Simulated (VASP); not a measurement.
Crystal: Tl2Ru.

```
Tl Ru
1.0
     1.91608    1.10625    5.78706
    -1.91608    1.10625    5.78706
     0.00000   -2.21250    5.78706
Tl Ru
2 1
Direct
  0.75000 0.75000 0.75000
  0.25000 0.25000 0.25000
  0.00000 0.00000 0.00000
```

- Program: VASP 6.6.1
- Task: relaxation of cell and atoms
- Functional: PBE
- Potentials or basis: VASP PAW PBE potentials, release 64 (Tl_d, Ru_pv)
- Cutoff: 600 eV
- k mesh: 6 × 6 × 6
- Occupations: gaussian, width 0.1 eV
- Spin: no spin polarisation

At the start: pressure 6.5 GPa; volume 24.53 Å³/atom.

Question: Where does the relaxation end?

Answer: Over 26 steps the energy falls by 166.2 meV/atom and the volume is 22.53 Å³/atom (-8.2 %); space group R-3m (No. 166, to 0.1 Å) before and after.

Step by step:
```
step  energy change (eV)  largest force (eV/Å)  pressure (GPa)  volume (Å³)
   1              0.0000                1.4548            6.46        73.60
   2             -0.0687                0.1433           -4.86        84.64
   3             -0.1605                0.4374           -1.01        79.46
   4             -0.1605                0.4538           -0.90        79.34
   5             -0.1883                0.4525           -0.87        78.31
   6             -0.2685                0.4275           -0.67        75.24
   7             -0.3484                0.0060            1.04        69.30
   8             -0.3457                0.5170           -2.51        71.15
   9             -0.3571                0.2481           -0.78        70.19
  10             -0.3828                0.3225           -1.34        69.99
  11             -0.4156                0.4807           -2.12        69.60
  12             -0.4265                0.7298           -2.68        68.44
  13             -0.4298                0.6238           -2.59        69.04
  14             -0.4470                0.5867           -2.00        68.21
  15             -0.4644                0.5283           -0.73        66.67
  16             -0.4654                0.5121           -0.24        66.16
  17             -0.4726                0.4455           -0.11        66.18
  18             -0.4873                0.2469            0.34        66.24
  19             -0.4873                0.1506            1.54        66.35
  20             -0.4921                0.0480            0.89        66.30
  21             -0.4954                0.0564            0.09        67.08
  22             -0.4956                0.0604           -0.20        67.38
  23             -0.4965                0.0349           -0.12        67.37
  24             -0.4978                0.0299            0.07        67.34
  25             -0.4979                0.0558            0.16        67.33
  26             -0.4986                0.0318           -0.16        67.58
```

Final structure:
```
CELL_PARAMETERS angstrom
1.68682 0.97388 6.85644
-1.68682 0.97388 6.85644
0.00000 -1.94777 6.85644
ATOMIC_POSITIONS crystal
Tl 0.76541 0.76541 0.76541
Tl 0.23459 0.23459 0.23459
Ru 0.00000 0.00000 0.00000
```

Caveat: a cell axis changed by over 15 % at a fixed basis, so the end point is rough.

Timing: the PBE cell relaxation behind this (3 atoms in its input) took 40 min (wall time) on one MPI rank of Intel Xeon Platinum 8259CL (Skylake/Cascade Lake). Command: `mpirun -np 1 vasp_std > vasp.out`. The host was shared with other jobs, which can slow a run.
